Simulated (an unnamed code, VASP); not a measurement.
Two plane-wave programs on EuS

```
Eu S
1.0
     0.00000    2.91697    2.91697
     2.91697    0.00000    2.91697
     2.91697    2.91697    0.00000
Eu S
1 1
Direct
  0.00000 0.00000 0.00000
  0.50000 0.50000 0.50000
```

Alike in both runs: task single point; functional r2SCAN; k mesh 10 × 10 × 10; occupations gaussian, width 0.05 eV; collinear spin.

```csv
,VASP,unnamed code
version,VASP 6.6.1,unnamed code
potentials or method,"VASP PAW PBE potentials, release 64 (Eu, S)","scalar-relativistic, plane waves, PAW"
plane-wave cutoff (eV),800,500
valence electrons in the cell,23,23
```

|  | VASP | unnamed code | unnamed code less VASP |
| --- | --- | --- | --- |
| gap on the k mesh at the Fermi level (eV) | none | none | - |
| pressure (GPa) | 0.7 | 1.1 | +0.42 |
| net moment per atom (μB) | 3.49 | 3.50 | +0.003 |
| size of the moment on the site where the two differ most (μB) | 6.52 | 6.78 | +0.262 |

VASP's potentials were made for PBE, not for r2SCAN. Site moments also hang on the region over which each program counts them. A gap of «none» marks a metal or a gap that the smearing closes. The unnamed code's warnings: given moment on shells, stability check not made.

Neither program's run includes spin-orbit coupling.

Time and hardware:

|  | VASP | unnamed code |
| --- | --- | --- |
| wall time | not given | 18 s |
| run on | 1 core | 2 threads |
| processor | Intel Xeon Platinum 8488C (Sapphire Rapids) | Intel Xeon at 2.7 GHz |
| launch command | `mpirun -np 1 vasp_std > vasp.out` | `dft run input.yaml --threads 2 --pin off --max-ram 5120MiB --backend cpu --events-out ev --progress --plain --runs-dir out` |

Each run was timed once on a host shared with other jobs, which can slow it. A time includes anything else that the run computed. The unnamed code was a development build.
